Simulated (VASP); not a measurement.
Y5N:

```
CELL_PARAMETERS angstrom
0.00000 4.04619 4.04619
4.04619 0.00000 4.04619
4.04619 4.04619 0.00000
ATOMIC_POSITIONS crystal
Y 0.37197 0.87601 0.87601
Y 0.87601 0.87601 0.87601
Y 0.25000 0.25000 0.25000
Y 0.87601 0.87601 0.37197
Y 0.87601 0.37197 0.87601
N 0.50000 0.50000 0.50000
```

The cell was generated, and may not be a known phase.

- Program: VASP 6.6.1
- Task: relaxation of cell and atoms
- Functional: PBE
- Potentials or basis: VASP PAW PBE potentials, release 64 (Y_sv, N)
- Cutoff: 600 eV
- k mesh: 4 × 4 × 4
- Occupations: gaussian, width 0.1 eV
- Spin: collinear spin, ferromagnetic start
- Starting moments: [0.0, 0.0, 0.0, 0.0, 0.0, 1.0] μB

At the start: pressure 16.7 GPa; volume 22.08 Å³/atom.

Question: Where does the relaxation end?

Answer: Over 5 steps the energy falls by 363.8 meV/atom and the volume is 30.80 Å³/atom (+39.5 %); space group F-43m (No. 216, to 0.1 Å) before and after; moment 0.01 μB per cell.

Step by step:
```tsv
step	energy change (eV)	largest force (eV/Å)	pressure (GPa)	volume (Å³)
1	0.0000	0.4695	16.66	132.49
2	-2.1604	0.4003	0.42	181.56
3	-2.1619	0.4224	0.03	183.63
4	-2.1819	0.0789	-0.08	184.60
5	-2.1825	0.0070	-0.09	184.81
```

Final structure:
```yaml
crystal:
  lattice:
    - [0.00000, 4.52096, 4.52096]
    - [4.52096, 0.00000, 4.52096]
    - [4.52096, 4.52096, 0.00000]
  atoms:
    - { symbol: Y, position: [0.37227, 0.87591, 0.87591] }
    - { symbol: Y, position: [0.87591, 0.87591, 0.87591] }
    - { symbol: Y, position: [0.25000, 0.25000, 0.25000] }
    - { symbol: Y, position: [0.87591, 0.87591, 0.37227] }
    - { symbol: Y, position: [0.87591, 0.37227, 0.87591] }
    - { symbol: N, position: [0.50000, 0.50000, 0.50000] }
```

Caveat: the volume moved by over 15 % at a fixed basis, so the end points are rough.

Timing: the PBE cell relaxation behind this (6 atoms in its input) needed 17 min (wall time) on one MPI rank of virtual AMD Turin. Launch command: `mpirun -np 1 vasp_std > vasp.out`. The host was shared with other jobs, which can slow a run.
